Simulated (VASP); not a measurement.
Wanted: the native input for a VASP 6.6.1 run.

```yaml
Task: single point
Functional: PBEsol
Potentials_or_basis: VASP PAW PBE potentials, release 64 (Fe)
Cutoff: 520 eV
k_mesh: 16 × 16 × 16
Occupations: fermi-dirac, width 0.1 eV
Spin: no spin polarisation
Dipole_correction: no
Further_INCAR_settings: ALGO = Normal; EDIFF = 1e-06; NBANDS = 10
```

The structure of Fe lies in POSCAR:

```
Fe
1.0
    2.2366748955      0.0000000000      0.0000000000
    0.0000000000      2.2366748955      0.0000000000
    0.0000000000      0.0000000000      2.2366748955
Fe
1
Direct
    0.0000000000      0.0000000000      0.0000000000
```

These files were run (other wordings do the same):

INCAR

```
SYSTEM = Fe
ALGO     = Normal         ! electronic algorithm
EDIFF    = 1E-6           ! SCF threshold, eV
ENCUT    = 520            ! plane-wave cutoff, eV
GGA      = PS             ! functional
ISIF     = 2              ! what is computed and relaxed
ISMEAR   = -1             ! smearing method
LASPH    = .TRUE.         ! aspherical terms in the spheres
LCHARG   = .TRUE.         ! write CHGCAR
LELF     = .TRUE.         ! ELF
LREAL    = .FALSE.        ! projectors in reciprocal space
LVHAR    = .TRUE.       
LWAVE    = .FALSE.        ! write WAVECAR
NBANDS   = 10             ! bands
NELM     = 60             ! most SCF steps
PREC     = Accurate       ! precision mode
SIGMA    = 0.1            ! smearing width, eV
```

KPOINTS

```
k-points
0
G
  16 16 16
  0 0 0
```

Potentials or basis: VASP PAW PBE potentials, release 64 (Fe).

Run with:

```sh
$ cat potpaw_PBE.64/Fe/POTCAR > POTCAR
$ mpirun -np 1 vasp_std > vasp.out
```

It gave:

| Property | Result |
| --- | --- |
| Pressure | -0.7 GPa |
| Band gap on the k mesh | zero (band 4 reaches 8.35 eV, above the bottom of band 5 at 5.36 eV) |

Caveat: the PAW data sets were made with another functional, which shifts forces and pressure a little; the run has no spin polarisation.

Run time: 9.9 s on 1 thread of Intel Xeon 6975P-C, with other jobs on the host, peak memory 0.13 GiB.
